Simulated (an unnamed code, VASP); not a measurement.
**ZrS: VASP beside the unnamed code**

```
CELL_PARAMETERS angstrom
0.00000 2.60738 2.60738
2.60738 0.00000 2.60738
2.60738 2.60738 0.00000
ATOMIC_POSITIONS crystal
Zr 0.00000 0.00000 0.00000
S 0.50000 0.50000 0.50000
```

Change from the starting cell: volume scaled by 0.98.

Alike in both runs: task single point; functional PBEsol; k mesh 9 × 9 × 9; occupations fermi-dirac, width 0.05 eV; no spin polarisation.

```csv
,VASP,unnamed code
version,VASP 6.6.1,unnamed code
potentials or method,"VASP PAW PBE potentials, release 64 (Zr_sv, S), cutoff 520 eV","all-electron LAPW, scalar-relativistic"
```

The unnamed code gave:

- gap on the k mesh at the Fermi level (eV): none
- pressure (GPa): -3.9

Q: What did VASP give for the same quantities?

A: gap on the k mesh at the Fermi level (eV): none; pressure (GPa): -3.7.

VASP's potentials were made for PBE, not for PBEsol. A gap of «none» marks a metal or a gap that the smearing closes. The unnamed code ran all-electron here, and VASP with PAW potentials.

How long it took:

|  | VASP | unnamed code |
| --- | --- | --- |
| wall time | not given | 7.3 s |
| run on | 1 core | 1 thread |
| processor | Intel Xeon 8259CL | Intel Xeon Platinum 8375C (Ice Lake) |
| launch command | `mpirun -np 1 vasp_std > vasp.out` | `dft run input.yaml --threads 1 --pin off --max-ram 3072MiB --backend cpu --events-out ev --progress --plain --runs-dir out` |

Each run was timed once on a host shared with other jobs, which can slow it. A run may also have computed things that aren't shown. The unnamed code was a development build.
